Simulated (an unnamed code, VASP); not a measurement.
One calculation of MgSe, two programs

INCAR

```
SYSTEM = MgSe
PREC     = Accurate       ! precision mode
ENCUT    = 520            ! plane-wave cutoff, eV
EDIFF    = 1E-8           ! SCF threshold, eV
ISMEAR   = -1             ! smearing method
SIGMA    = 0.01           ! smearing width, eV
LREAL    = .FALSE.        ! projectors in reciprocal space
LASPH    = .TRUE.         ! aspherical terms in the spheres
NELM     = 120            ! most SCF steps
ALGO     = Normal         ! electronic algorithm
ISIF     = 2              ! what is computed and relaxed
LWAVE    = .FALSE.        ! write WAVECAR
LCHARG   = .FALSE.        ! write CHGCAR
GGA      = PE             ! functional
LEFG     = .TRUE.       
NBANDS   = 16             ! bands
GGA_COMPAT= .FALSE.
```

File KPOINTS:

```
regular mesh
0
G
  7 7 4
  0 0 0
```

File POSCAR:

```
MgSe
1.0
    4.1370378691      0.0000000000      0.0000000000
   -2.0685189345      3.5827798910      0.0000000000
    0.0000000000      0.0000000000      6.8167178300
Mg Se
2 2
Direct
    0.6666666667      0.3333333333      0.4983122400
    0.3333333333      0.6666666667      0.9983122400
    0.6666666667      0.3333333333      0.8766877600
    0.3333333333      0.6666666667      0.3766877600
```

Input for the unnamed code:

```yaml
crystal:
  lattice:
    - [4.1370378691, 0.0, 0.0]
    - [-2.0685189345, 3.582779891, 0.0]
    - [0.0, 0.0, 6.81671783]
  atoms:
    - { symbol: Mg, position: [0.6666666667, 0.3333333333, 0.49831224] }
    - { symbol: Mg, position: [0.3333333333, 0.6666666667, 0.99831224] }
    - { symbol: Se, position: [0.6666666667, 0.3333333333, 0.87668776] }
    - { symbol: Se, position: [0.3333333333, 0.6666666667, 0.37668776] }
kpoints:
  mp_grid: { grid: [7, 7, 4] }
scf:
  occupations: { method: fermi_dirac, width: 0.01 }
hamiltonian:
  xc: pbe
  pseudopotentials: { kind: paw }
output:
  forces: true
  stress: true
  eigenvalues: true
  efg: { contact_densities: true }
```

Change from the starting cell: equal xx and yy strain of -2 %, PAW files.

Alike in both runs: task electric field gradients; functional PBE; k mesh 7 × 7 × 4; occupations fermi-dirac, width 0.01 eV; no spin polarisation.

|  | VASP | unnamed code |
| --- | --- | --- |
| version | VASP 6.6.1 | unnamed code |
| potentials or method | VASP PAW PBE potentials, release 64 (Mg, Se) | PAW with the unnamed code's default frozen-core files, scalar-relativistic |
| plane-wave cutoff (eV) | 520 | 420 |
| valence electrons in the cell | 16 | 52 |

|  | VASP | unnamed code | unnamed code less VASP |
| --- | --- | --- | --- |
| gap on the k mesh at the Fermi level (eV) | 2.87 | 2.88 | +0.007 |
| pressure (GPa) | 3.3 | 3.3 | +0.04 |
| traceless stress, the component that is largest in VASP (GPa) | -1.32 | -1.32 | +0.003 |
| rms of the force components (eV/Å) | 0.084 | 0.083 | -0.0008 |
| size of Vzz on the site where it differs most (V/Å²) | 9.6 | 9.2 | -0.36 |

Atom by atom the forces differ by 0.001 eV/Å (rms over components). With one functional, cell and mesh, what is left measures potentials, basis and numerics. VASP's potentials hold 16 valence electrons a cell and the unnamed code's 52, so a difference there can come from the potentials and not from the codes.

Run times:

- unnamed code: 5.2 s of wall time on 1 thread of an Intel Xeon Platinum 8488C (Sapphire Rapids), started by `dft run input.yaml --threads 1 --pin off --max-ram 6144MiB --backend cpu --events-out ev --progress --plain --runs-dir out`.

Each run was timed once on a shared host, so it is rough. A run may also have computed things that aren't shown. The unnamed code was a development build.
